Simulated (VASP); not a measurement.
Here is a VASP 6.6.1 calculation.

INCAR

```
SYSTEM = BN
ALGO     = Normal         ! electronic algorithm
EDIFF    = 1E-6           ! SCF threshold, eV
ENCUT    = 520            ! plane-wave cutoff, eV
GGA      = PE             ! functional
GGA_COMPAT= .False.      
ISIF     = 2              ! what is computed and relaxed
ISMEAR   = 0              ! smearing method
LASPH    = .True.         ! aspherical terms in the spheres
LCHARG   = .False.        ! write CHGCAR
LREAL    = .False.        ! projectors in reciprocal space
LWAVE    = .False.        ! write WAVECAR
NBANDS   = 11             ! bands
NELM     = 120            ! most SCF steps
NELMDL   = -8           
PREC     = Accurate       ! precision mode
SIGMA    = 0.01           ! smearing width, eV
```

Contents of KPOINTS:

```
k-points
0
Gamma
  6 6 1
  0 0 0
```

Contents of POSCAR:

```
BN
1.0
    2.5040000000      0.0000000000      0.0000000000
   -1.2520000000      2.1685276111      0.0000000000
    0.0000000000      0.0000000000     20.0000000000
B N
1 1
Direct
    0.3333333333      0.6666666667      0.5000000000
    0.6666666667      0.3333333333      0.5000000000
```

Potentials or basis: VASP PAW PBE potentials, release 64 (B, N).

Command:

```bash
$ cat potpaw_PBE.64/B/POTCAR potpaw_PBE.64/N/POTCAR > POTCAR
$ mpirun -np 1 vasp_std > vasp.out
```

Task: Predict the band gap on the k mesh.

Result: 4.68 eV, indirect (least direct gap 4.69 eV).

Caveat: the k points lie up to 0.48 Å⁻¹ apart.

The PBE single point behind this (2 atoms in its input) took 12 s (wall time) on one MPI rank of AMD EPYC 9R45 (Zen 5). The host was shared with other jobs, which can slow a run.
